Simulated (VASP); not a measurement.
Wanted: the native input for a VASP 6.6.1 run.

```
Task                   : single point
Functional             : revPBE
Potentials or basis    : VASP PAW PBE potentials, release 64 (Mn_pv)
Cutoff                 : 500 eV
k mesh                 : 15 × 15 × 15
Occupations            : fermi-dirac, width 0.05 eV
Spin                   : collinear spin, ferromagnetic start
Starting moments       : [0.55] μB
Dipole correction      : no
Further INCAR settings : ALGO = Normal; EDIFF = 1e-06; NBANDS = 16
```

The structure of Mn lies in POSCAR:

```
Mn
1.0
    2.2715903414      0.0000000000      0.0000000000
    0.0000000000      2.2715903414      0.0000000000
    0.0000000000      0.0000000000      2.2715903414
Mn
1
Direct
    0.0000000000      0.0000000000      0.0000000000
```

This isn't the form of Mn at room conditions, which is a 58-atom cubic cell.

One way to write it, as run:

INCAR

```
ALGO = Normal
EDIFF = 1E-6
ENCUT = 500
GGA = RE
GGA_COMPAT = F
ISIF = 2
ISMEAR = -1
ISPIN = 2
LASPH = T
LCHARG = T
LELF = T
LMAXMIX = 4
LORBIT = 11
LREAL = F
LVHAR = T
LWAVE = F
MAGMOM = 0.55
NBANDS = 16
NELM = 200
PREC = Accurate
SIGMA = 0.05
```

KPOINTS

```
k-points
0
Gamma
  15 15 15
```

Potentials or basis: VASP PAW PBE potentials, release 64 (Mn_pv).

Command:

```sh
$ cat potpaw_PBE.64/Mn_pv/POTCAR > POTCAR
$ mpirun -np 1 vasp_std > vasp.out
```

Results of the run:

* Pressure: 8.3 GPa
* Net moment: 0.49 μB per cell
* Site moments: Mn +0.48 μB
* Valence electrons inside the program's atomic spheres: Mn 12.02

Caveat: the cell stands under pressure; the PAW data sets were made with another functional, which shifts forces and pressure a little.

Run time: 39 s on 1 thread of Intel Xeon 8481C, with other jobs on the host, peak memory 0.14 GiB.
